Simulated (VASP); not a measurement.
# SiSbS3 (P-6m2) in VASP: single point with PBE

Aim: the single point of SiSbS3 with PBE.

Program: VASP 6.6.1. These are calculated values, not measurements. Logs are shortened: lines on timing, memory, paths and dates and some standing lists are left out, and cuts for length are marked.

## Step 1: The cell of the first run

The structure is hexagonal, space group P-6m2 (No. 187). The conventional cell has a = 3.948 Å, b = 3.948 Å, c = 8.129 Å, α = 90.00°, β = 90.00°, γ = 120.00°. Si (site symmetry -6m2) has 3 S at 2.28 Å within 3.0 Å. Within 3.7 Å of Sb (site symmetry -6m2) lie 6 S at 2.80 Å. S (site symmetry 3m) has 3 Sb at 2.80 Å and 4 S at 3.25 to 3.34 Å and 3 Si at 3.34 Å within 3.7 Å. Within 3.0 Å of S (site symmetry -6m2) lie 3 Si at 2.28 Å.

The cell was generated, and may not be a known phase.

## Step 2: Single point, PBE

File INCAR:

```
ALGO = Normal
EDIFF = 1E-6
ENCUT = 500
GGA = PE
GGA_COMPAT = False
ISIF = 2
ISMEAR = 0
LASPH = True
LCHARG = False
LREAL = False
LWAVE = False
NBANDS = 22
NELM = 120
PREC = Accurate
SIGMA = 0.2
```

File KPOINTS:

```
k-points
0
Gamma
  4 4 3
```

File POSCAR:

```
SiSbS3
1.0
    3.9482846662      0.0000000000      0.0000000000
   -1.9741423331      3.4193148223      0.0000000000
    0.0000000000      0.0000000000      8.1291824704
Si Sb S
1 1 3
Direct
    0.3333333333      0.6666666667      0.0000000000
    0.0000000000      0.0000000000      0.5000000000
    0.6666666667      0.3333333333      0.3000246222
    0.6666666667      0.3333333333      0.6999753778
    0.0000000000      0.0000000000      0.0000000000
```

Potentials or basis: VASP PAW PBE potentials, release 64 (Si, Sb, S).

Started as:

```console
$ cat potpaw_PBE.64/Si/POTCAR potpaw_PBE.64/Sb/POTCAR potpaw_PBE.64/S/POTCAR > POTCAR
$ mpirun -np 1 vasp_std > vasp.out
```

OUTCAR:

```text
EDIFF = 1E-6
   ENCUT = 500
   GGA = PE
   ISIF = 2
   ISMEAR = 0
   LASPH = True
   LREAL = False
   NELM = 120
   PREC = Accurate

 ion  position               nearest neighbor table
   1  0.333  0.667  0.000-   5 2.28   5 2.28   5 2.28
   2  0.000  0.000  0.500-   3 2.80   4 2.80   3 2.80   4 2.80   3 2.80   4 2.80
   3  0.667  0.333  0.300-   2 2.80   2 2.80   2 2.80
   4  0.667  0.333  0.700-   2 2.80   2 2.80   2 2.80
   5  0.000  0.000  0.000-   1 2.28   1 2.28   1 2.28

  LATTYP: Found a hexagonal cell.
 ALAT       =     3.9482846662
 C/A-ratio  =     2.0589149865

  Lattice vectors:

 A1 = (   3.9482846662,   0.0000000000,   0.0000000000)
 A2 = (  -1.9741423331,   3.4193148223,   0.0000000000)
 A3 = (   0.0000000000,   0.0000000000,   8.1291824704)

Analysis of symmetry for initial positions (statically):
=====================================================================
 Subroutine PRICEL returns:
 Original cell was already a primitive cell.

 Routine SETGRP: Setting up the symmetry group for a
 hexagonal supercell.

 Subroutine GETGRP returns: Found 12 space group operations
 (whereof 12 operations were pure point group operations)
 out of a pool of 24 trial point group operations.

The static configuration has the point symmetry D_3h.

Analysis of symmetry for dynamics (positions and initial velocities):
=====================================================================
 Subroutine PRICEL returns:
 Original cell was already a primitive cell.

 Routine SETGRP: Setting up the symmetry group for a
 hexagonal supercell.

 Subroutine GETGRP returns: Found 12 space group operations
 (whereof 12 operations were pure point group operations)
 out of a pool of 24 trial point group operations.

The dynamic configuration has the point symmetry D_3h.

 Subroutine INISYM returns: Found 12 space group operations
 (whereof 12 operations are pure point group operations),
 and found     1 'primitive' translations

----------------------------------------------------------------------------------------

                                     Primitive cell

  volume of cell :     109.7474

  direct lattice vectors                    reciprocal lattice vectors
[... 73 lines left out ...]
   LASPH  =      T    aspherical Exc in radial PAW
   ENCUT  =  500.0 eV  36.75 Ry    6.06 a.u.   7.20  7.20 14.82*2*pi/ulx,y,z
   NELM   =    120;   NELMIN=  2; NELMDL= -5     # of ELM steps
   EDIFF  = 0.1E-05   stopping-criterion for ELM
   LREAL  =      F    real-space projection
   EDIFFG = 0.1E-04   stopping-criterion for IOM
   NSW    =      0    number of steps for IOM
   IBRION =     -1    ionic relax: 0-MD 1-quasi-New 2-CG
   NFREE  =      0    steps in history (QN), initial steepest desc. (CG)
   ISIF   =      2    stress and relaxation
   ISYM   =      2    0-nonsym 1-usesym 2-fastsym
   POTIM  = 0.5000    time-step for ionic-motion
   TEBEG  =    0.0;   TEEND  =   0.0 temperature during run
   PSTRESS=    0.0 pullay stress
   NELECT =      27.0000    total number of electrons
   NUPDOWN=      -1.0000    fix difference up-down
   EMIN   =  10.00;   EMAX   =-10.00  energy-range for DOS
   EFERMI =   0.00;   METHOD = LEGACY
   ISMEAR =     0;   SIGMA  =   0.20  broadening in eV -4-tet -1-fermi 0-gaus
   EFERMI_NEDOS =   21; number of points for ismear=-14 and -15
   IALGO  =     38    algorithm
   IMIX   =      4    mixing-type and parameters
     AMIX     =   0.40;   BMIX     =  1.00
     AMIX_MAG =   1.60;   BMIX_MAG =  1.00
  volume/ion in A,a.u.               =      21.95       148.12
  Fermi-wavevector in a.u.,A,eV,Ry     =   1.025805  1.938489 14.317070  1.052275
  Thomas-Fermi vector in A             =   2.159664
   LORBIT       =      0    0 simple, 1 ext, 2 COOP (PROOUT), +10 PAW based schemes
   GGA     = PE    functional components
   LHFCALC =     F    Hartree Fock is set to
   AEXX    =    0.0000 exact exchange contribution
   IVDW    =     0    specifies the selected vdW correction
   LEPSILON=     F    determine dielectric tensor
   LRPA    =     F    only Hartree local field effects (RPA)
 non-spin polarized calculation
 Gauss-broadening in eV      SIGMA  =   0.20
  energy-cutoff  :      500.00
  volume of cell :      109.75
 maximum number of plane-waves:      2795
 NGX is ok and might be reduce to    30

 number of electron      26.9999994 magnetization

 Free energy of the ion-electron system (eV)
  ---------------------------------------------------
  ext. energy  EPLUGINS =         0.00000000
  ---------------------------------------------------
  free energy    TOTEN  =       -20.77373137 eV

  energy without entropy =      -20.72767860  energy(sigma->0) =      -20.75070498

 E-fermi :   5.7406     XC(G=0):  -9.6688

 val. band max:        5.6369178521   @ k =   0.2500   0.2500   0.3333
 cond. band min:       5.8140465695   @ k =   0.5000   0.0000   0.3333
 fundamental gap:      0.1771287174
 Fermi energy:         5.7406047978

 k-point     1 :       0.0000    0.0000    0.0000
  band No.  band energies     occupation
      1      -9.5134      2.00000
      2      -7.8170      2.00000
      3      -6.5663      2.00000
      4      -1.8801      2.00000
      5       0.9969      2.00000
      6       0.9969      2.00000
[... 189 lines left out ...]
     21      12.5925      0.00000
     22      12.7986      0.00000

------------------------ aborting loop because EDIFF is reached ----------------------------------------

  FORCE on cell =-STRESS in cart. coord.  units (eV):
  Direction    XX          YY          ZZ          XY          YZ          ZX
  --------------------------------------------------------------------------------------
  -------------------------------------------------------------------------------------
  Total        0.1017978      0.1017978      0.1222889      0.0000000      0.0000000      0.0000000
  in kB        1.4861228      1.4861228      1.7852672      0.0000000      0.0000000      0.0000000
  external PRESSURE =       1.5858376 kB  Pullay stress =       0.0000000 kB

 VOLUME and BASIS-vectors are now :
 -----------------------------------------------------------------------------
  energy-cutoff  :      500.00
  volume of cell :      109.75
      direct lattice vectors                 reciprocal lattice vectors
     3.948284666  0.000000000  0.000000000     0.253274544  0.146228126  0.000000000
    -1.974142333  3.419314822  0.000000000     0.000000000  0.292456253  0.000000000
     0.000000000  0.000000000  8.129182470     0.000000000  0.000000000  0.123013600

 POSITION                                       TOTAL-FORCE (eV/Angst)
 -----------------------------------------------------------------------------------
     -0.00000      2.27954      0.00000         0.000000      0.000000      0.000000
      0.00000      0.00000      4.06459         0.000000     -0.000000      0.000000
      1.97414      1.13977      2.43895        -0.000000     -0.000000      0.007692
      1.97414      1.13977      5.69023        -0.000000     -0.000000     -0.007692
      0.00000      0.00000      0.00000        -0.000000     -0.000000      0.000000
 -----------------------------------------------------------------------------------
    total drift:                               -0.000000      0.000000      0.000000

  FREE ENERGIE OF THE ION-ELECTRON SYSTEM (eV)
  ---------------------------------------------------
  free  energy   TOTEN  =       -20.7737313715 eV

  energy  without entropy=      -20.7276785956  energy(sigma->0) =      -20.75070498
```

OSZICAR:

```text
N       E                     dE             d eps       ncg     rms          rms(c)
DAV:   1     0.111928761057E+03    0.11193E+03   -0.10260E+04   352   0.970E+02
DAV:   2    -0.122633816528E+02   -0.12419E+03   -0.11851E+03   456   0.170E+02
DAV:   3    -0.216765993065E+02   -0.94132E+01   -0.92361E+01   442   0.489E+01
DAV:   4    -0.218313866742E+02   -0.15479E+00   -0.15461E+00   412   0.739E+00
DAV:   5    -0.218347909194E+02   -0.34042E-02   -0.34034E-02   464   0.108E+00    0.138E+01
DAV:   6    -0.207784405051E+02    0.10564E+01   -0.28680E+00   418   0.661E+00    0.891E+00
DAV:   7    -0.207766614207E+02    0.17791E-02   -0.39530E-01   432   0.284E+00    0.359E+00
DAV:   8    -0.207737313644E+02    0.29301E-02   -0.36524E-02   430   0.999E-01    0.486E-01
DAV:   9    -0.207735447696E+02    0.18659E-03   -0.42090E-03   424   0.338E-01    0.248E-01
DAV:  10    -0.207736787992E+02   -0.13403E-03   -0.52079E-04   430   0.122E-01    0.940E-02
DAV:  11    -0.207737196140E+02   -0.40815E-04   -0.99875E-05   430   0.527E-02    0.321E-02
DAV:  12    -0.207737308087E+02   -0.11195E-04   -0.21745E-05   436   0.253E-02    0.158E-02
DAV:  13    -0.207737313715E+02   -0.56285E-06   -0.27053E-06   408   0.779E-03
   1 F= -.20773731E+02 E0= -.20750705E+02  d E =-.460528E-01
```

Run time: 28 s. Hardware: 1 thread of Intel Xeon 8481C, shared host; peak memory 0.22 GiB.

Results:

```
Free energy            : -20.7737 eV
Pressure               : 0.2 GPa
Largest force          : 0.008 eV/Å
Band gap on the k mesh : zero (an odd number of electrons rules out a gap without spin polarisation)
```

Forces on the atoms (eV/Å):
```
Si   0.000  0.000  0.000
Sb   0.000  0.000  0.000
S    0.000  0.000  0.008
S    0.000  0.000 -0.008
S    0.000  0.000  0.000
```

Levels at points of the mesh, in eV from the Fermi level:
```
           k point  band 12  band 13  band 14  band 15  band 16  band 17
(0.00, 0.00, 0.00)    -1.11    -1.05    -0.96     1.18     1.18     2.35
(0.50, 0.00, 0.00)    -1.24    -1.10    -1.02     0.34     1.69     3.12
```

Caveat: the k points lie up to 0.46 Å⁻¹ apart, too coarse for converged energies and pressures of a metal; spin-orbit coupling is left out, which moves the levels of the heavy elements; an odd number of electrons without spin polarisation forces a metal; a magnetic or distorted state may lie lower.

The gap in the log of VASP goes by the Fermi energy; the results here count the filled bands.